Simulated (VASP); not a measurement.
# Bi (R-3m) in VASP: further runs, part 2 of 2

VASP 6.6.1. The steps go on from the part before.

### 3 Single point, LDA (40.33 Å³/atom)

This run uses another cell than the first one, of 40.33 Å³/atom.

File INCAR:

```
SYSTEM = Bi
  PREC = Accurate
  ENCUT = 500
  EDIFF = 1E-6
  ISMEAR = -1
  SIGMA = 0.1
  LREAL = .FALSE.
  LASPH = .TRUE.
  NELM = 120
  ALGO = Normal
  ISIF = 2
  LWAVE = .FALSE.
  LCHARG = .FALSE.
  NBANDS = 22
  GGA_COMPAT = .FALSE.
```

File KPOINTS:

```
Automatic mesh
0
G
  7 7 7
  0 0 0
```

File POSCAR:

```
Bi
1.0
    2.3756360600      1.3715741187      4.1258014600
   -2.3756360600      1.3715741187      4.1258014600
    0.0000000000     -2.7431482375      4.1258014600
Bi
2
Direct
    0.7660000000      0.7660000000      0.7660000000
    0.2340000000      0.2340000000      0.2340000000
```

Potentials or basis: VASP PAW LDA potentials, release 64 (Bi_d).

Started as:

```console
$ cat potpaw_LDA.64/Bi_d/POTCAR > POTCAR
$ mpirun -np 1 vasp_std > vasp.out
```

OUTCAR:

```text
SYSTEM = Bi
   PREC = Accurate
   ENCUT = 500
   EDIFF = 1E-6
   ISMEAR = -1
   LREAL = .FALSE.
   LASPH = .TRUE.
   NELM = 120
   ISIF = 2

 ion  position               nearest neighbor table
   1  0.766  0.766  0.766-   2 3.21   2 3.21   2 3.21   2 3.68   2 3.68   2 3.68
   2  0.234  0.234  0.234-   1 3.21   1 3.21   1 3.21   1 3.68   1 3.68   1 3.68

  LATTYP: Found a trigonal (rhomboedric) cell.
 ALAT       =     4.9545029963
 COS(alpha) =     0.5401781308

  Lattice vectors:

 A1 = (   2.3756360600,   1.3715741187,   4.1258014600)
 A2 = (  -2.3756360600,   1.3715741187,   4.1258014600)
 A3 = (   0.0000000000,  -2.7431482375,   4.1258014600)

Analysis of symmetry for initial positions (statically):
=====================================================================
 Subroutine PRICEL returns:
 Original cell was already a primitive cell.

 Routine SETGRP: Setting up the symmetry group for a
 trigonal (rhombohedral) supercell.

 Subroutine GETGRP returns: Found 12 space group operations
 (whereof 12 operations were pure point group operations)
 out of a pool of 12 trial point group operations.

The static configuration has the point symmetry D_3d.

Analysis of symmetry for dynamics (positions and initial velocities):
=====================================================================
 Subroutine PRICEL returns:
 Original cell was already a primitive cell.

 Routine SETGRP: Setting up the symmetry group for a
 trigonal (rhombohedral) supercell.

 Subroutine GETGRP returns: Found 12 space group operations
 (whereof 12 operations were pure point group operations)
 out of a pool of 12 trial point group operations.

The dynamic configuration has the point symmetry D_3d.

 Subroutine INISYM returns: Found 12 space group operations
 (whereof 12 operations are pure point group operations),
 and found     1 'primitive' translations

----------------------------------------------------------------------------------------

                                     Primitive cell

  volume of cell :      80.6601

  direct lattice vectors                    reciprocal lattice vectors
     2.375636060  1.371574119  4.125801460     0.210469949  0.121514882  0.080792383
    -2.375636060  1.371574119  4.125801460    -0.210469949  0.121514882  0.080792383
     0.000000000 -2.743148237  4.125801460     0.000000000 -0.243029763  0.080792383

  length of vectors
     4.954502996  4.954502996  4.954502996     0.256107155  0.256107155  0.256107155

  position of ions in fractional coordinates (direct lattice)
     0.766000000  0.766000000  0.766000000
     0.234000000  0.234000000  0.234000000

  ion indices of the primitive-cell ions
   primitive index   ion index
                 1           1
                 2           2

----------------------------------------------------------------------------------------

 KPOINTS: Automatic mesh

Automatic generation of k-mesh.
 Grid dimensions read from file:
 generate k-points for:    7    7    7

 Generating k-lattice:

  Cartesian coordinates                     Fractional coordinates (reciprocal lattice)
     0.030067136  0.017359269  0.011541769     0.142857143  0.000000000  0.000000000
    -0.030067136  0.017359269  0.011541769     0.000000000  0.142857143  0.000000000
     0.000000000 -0.034718538  0.011541769     0.000000000  0.000000000  0.142857143

  Length of vectors
     0.036586736  0.036586736  0.036586736

  Shift w.r.t. Gamma in fractional coordinates (k-lattice)
     0.000000000  0.000000000  0.000000000

 Subroutine IBZKPT returns following result:
 ===========================================

 Found     44 irreducible k-points:

 Following reciprocal coordinates:
            Coordinates               Weight
  0.000000  0.000000  0.000000      1.000000
  0.142857  0.000000  0.000000      6.000000
  0.285714  0.000000 -0.000000      6.000000
  0.428571  0.000000  0.000000      6.000000
  0.142857  0.142857  0.000000      6.000000
  0.285714  0.142857  0.000000     12.000000
[... 16 lines left out ...]
  0.285714  0.285714  0.142857      6.000000
  0.428571  0.285714  0.142857     12.000000
 [... further k-points ...]
   k-points           NKPTS =     44   k-points in BZ     NKDIM =     44   number of bands    NBANDS=     22
   number of dos      NEDOS =    301   number of ions     NIONS =      2
   total plane-waves  NPLWV =  46656
   dimension x,y,z NGX =    36 NGY =   36 NGZ =   36
   dimension x,y,z NGXF=    72 NGYF=   72 NGZF=   72
   ions per type =               2
   NGX,Y,Z   is equivalent  to a cutoff of  12.08, 12.08, 12.08 a.u.
   NGXF,Y,Z  is equivalent  to a cutoff of  24.16, 24.16, 24.16 a.u.
 SYSTEM =  Bi
   PREC   = accura    normal or accurate (medium, high low for compatibility)
   ISTART =      0    job   : 0-new  1-cont  2-samecut
   ICHARG =      2    charge: 1-file 2-atom 10-const
   ISPIN  =      1    spin polarized calculation?
   LNONCOLLINEAR =      F non collinear calculations
   LSORBIT =      F    spin-orbit coupling
   LASPH  =      T    aspherical Exc in radial PAW
   ENCUT  =  500.0 eV  36.75 Ry    6.06 a.u.   9.03  9.03  9.03*2*pi/ulx,y,z
   NELM   =    120;   NELMIN=  2; NELMDL= -5     # of ELM steps
   EDIFF  = 0.1E-05   stopping-criterion for ELM
   LREAL  =      F    real-space projection
   EDIFFG = 0.1E-04   stopping-criterion for IOM
   NSW    =      0    number of steps for IOM
   IBRION =     -1    ionic relax: 0-MD 1-quasi-New 2-CG
   NFREE  =      0    steps in history (QN), initial steepest desc. (CG)
   ISIF   =      2    stress and relaxation
   ISYM   =      2    0-nonsym 1-usesym 2-fastsym
   POTIM  = 0.5000    time-step for ionic-motion
   TEBEG  =    0.0;   TEEND  =   0.0 temperature during run
   PSTRESS=    0.0 pullay stress
   NELECT =      30.0000    total number of electrons
   NUPDOWN=      -1.0000    fix difference up-down
   EMIN   =  10.00;   EMAX   =-10.00  energy-range for DOS
   EFERMI =   0.00;   METHOD = LEGACY
   ISMEAR =    -1;   SIGMA  =   0.10  broadening in eV -4-tet -1-fermi 0-gaus
   EFERMI_NEDOS =   21; number of points for ismear=-14 and -15
   IALGO  =     38    algorithm
   IMIX   =      4    mixing-type and parameters
     AMIX     =   0.40;   BMIX     =  1.00
     AMIX_MAG =   1.60;   BMIX_MAG =  1.00
  volume/ion in A,a.u.               =      40.33       272.16
  Fermi-wavevector in a.u.,A,eV,Ry     =   1.177323  2.224818 18.858895  1.386090
  Thomas-Fermi vector in A             =   2.313672
   LORBIT       =      0    0 simple, 1 ext, 2 COOP (PROOUT), +10 PAW based schemes
   GGA     = CA    functional components
   LHFCALC =     F    Hartree Fock is set to
   AEXX    =    0.0000 exact exchange contribution
   IVDW    =     0    specifies the selected vdW correction
   LEPSILON=     F    determine dielectric tensor
   LRPA    =     F    only Hartree local field effects (RPA)
 non-spin polarized calculation
  energy-cutoff  :      500.00
  volume of cell :       80.66
 maximum number of plane-waves:      2070
   NGX = 19   NGY = 19   NGZ = 19

 number of electron      30.0000004 magnetization

 Free energy of the ion-electron system (eV)
  ---------------------------------------------------
  ext. energy  EPLUGINS =         0.00000000
  ---------------------------------------------------
  free energy    TOTEN  =        -8.86937935 eV

  energy without entropy =       -8.85745962  energy(sigma->0) =       -8.86341949

 E-fermi :   4.5427     XC(G=0):  -9.1942

 val. band max:        4.3628362728   @ k =   0.4286   0.2857   0.2857
 cond. band min:       4.5756815931   @ k =   0.4286   0.0000   0.0000
 fundamental gap:      0.2128453203
 Fermi energy:         4.5426894193

 k-point     1 :       0.0000    0.0000    0.0000
  band No.  band energies     occupation
      1     -18.0830      2.00000
      2     -18.0830      2.00000
      3     -17.9809      2.00000
      4     -17.9809      2.00000
      5     -17.9722      2.00000
      6     -17.8665      2.00000
[... 14 lines left out ...]
     21      10.3781      0.00000
     22      10.3781      0.00000
[... 552 lines left out ...]
  band No.  band energies     occupation
      1     -18.0608      2.00000
      2     -18.0125      2.00000
      3     -17.9719      2.00000
      4     -17.9540      2.00000
      5     -17.9428      2.00000
      6     -17.8918      2.00000
[... 14 lines left out ...]
     21      12.3892      0.00000
     22      13.2611      0.00000

 [... further k-points ...]

------------------------ aborting loop because EDIFF is reached ----------------------------------------

  FORCE on cell =-STRESS in cart. coord.  units (eV):
  Direction    XX          YY          ZZ          XY          YZ          ZX
  --------------------------------------------------------------------------------------
  -------------------------------------------------------------------------------------
  Total       -3.1812351     -3.1812351     -2.8041895      0.0000000      0.0000000      0.0000000
  in kB      -63.1898884    -63.1898884    -55.7005104      0.0000000      0.0000000      0.0000000
  external PRESSURE =     -60.6934291 kB  Pullay stress =       0.0000000 kB

 VOLUME and BASIS-vectors are now :
 -----------------------------------------------------------------------------
  energy-cutoff  :      500.00
  volume of cell :       80.66
      direct lattice vectors                 reciprocal lattice vectors
     2.375636060  1.371574119  4.125801460     0.210469949  0.121514882  0.080792383
    -2.375636060  1.371574119  4.125801460    -0.210469949  0.121514882  0.080792383
     0.000000000 -2.743148237  4.125801460     0.000000000 -0.243029763  0.080792383

 POSITION                                       TOTAL-FORCE (eV/Angst)
 -----------------------------------------------------------------------------------
      0.00000     -0.00000      9.48109         0.000000     -0.000000      0.453107
      0.00000     -0.00000      2.89631         0.000000      0.000000     -0.453107
 -----------------------------------------------------------------------------------
    total drift:                               -0.000000      0.000000     -0.000000

  FREE ENERGIE OF THE ION-ELECTRON SYSTEM (eV)
  ---------------------------------------------------
  free  energy   TOTEN  =        -8.8693793537 eV

  energy  without entropy=       -8.8574596243  energy(sigma->0) =       -8.86341949
```

stdout:

```text
POSCAR found type information on POSCAR Bi
 POSCAR found :  1 types and       2 ions
 scaLAPACK will be used
 LDA part: xc-table for (Slater(with rela. corr.)+CA(PZ))
 , standard interpolation
 POSCAR, INCAR and KPOINTS ok, starting setup
 FFT: planning ... GRIDC
 FFT: planning ... GRID_SOFT
 FFT: planning ... GRID
 WAVECAR not read
 entering main loop
```

Wall time 52 s (1 thread of Intel Xeon 6975P-C (Granite Rapids), shared host); peak memory 0.2 GiB.

What came out:

| Property | Result |
| --- | --- |
| Free energy | -8.8694 eV |
| Pressure | -6.1 GPa |
| Largest force | 0.453 eV/Å |

Forces on the atoms (eV/Å):
```
Bi   0.000  0.000  0.453
Bi   0.000  0.000 -0.453
```

Stress tensor (GPa, compression positive):
```
-6.32  0.00  0.00
 0.00 -6.32  0.00
 0.00  0.00 -5.57
```

Levels at points of the mesh, in eV from the Fermi level:
| k point | band 11 | band 12 | band 13 | band 14 | band 15 | band 16 | band 17 | band 18 | band 19 | band 20 |
| --- | --- | --- | --- | --- | --- | --- | --- | --- | --- | --- |
| (0.00, 0.00, 0.00) | -12.23 | -7.92 | -1.16 | -0.97 | -0.97 | 2.34 | 2.70 | 2.70 | 5.53 | 5.68 |

Caveat: the cell stands under tension; spin-orbit coupling is left out, which moves the levels of the heavy elements.
